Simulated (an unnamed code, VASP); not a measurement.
**Two plane-wave programs on ZnSe**

```xyz
2
Lattice="0.0465 2.8498 2.8498 2.8498 0.0465 2.8498 2.8498 2.8498 0.0465" Properties=species:S:1:pos:R:3 pbc="T T T"
Zn    0.0081    0.0081    0.0081
Se    1.4285    1.4285    1.4285
```

Change from the starting cell: strained cell.

Alike in both runs: task relaxation of the atoms; functional PBEsol; k mesh 9 × 9 × 9; occupations gaussian, width 0.02 eV; no spin polarisation.

|  | VASP | unnamed code |
| --- | --- | --- |
| version | VASP 6.6.1 | unnamed code |
| potentials or method | VASP PAW PBE potentials, release 64 (Zn, Se), cutoff 450 eV | scalar-relativistic, plane waves, PAW |
| valence electrons in the cell | 18 | 28 |

```csv
,VASP,unnamed code,unnamed code less VASP
"gap on the k mesh at the Fermi level, each at its own relaxed structure (eV)",1.14,1.14,-0.007
```

VASP's potentials were made for PBE, not for PBEsol, and the unnamed code warns of the same on its side. VASP's potentials hold 18 valence electrons a cell and the unnamed code's 28, so a difference there can come from the potentials and not from the codes. The unnamed code's warnings: stress scf threshold loose.

Run times:

- unnamed code: 4.8 s of wall time on 4 threads of an Arm Neoverse V1, started by `dft run input.yaml --threads 4 --pin off --max-ram 10240MiB --backend cpu --events-out ev --progress --plain --runs-dir out`.

Each run was timed once on a host shared with other jobs, which can slow it. The unnamed code's time covers its whole relaxation, of 2 steps. The unnamed code was a development build. These times show the scale of the cost.
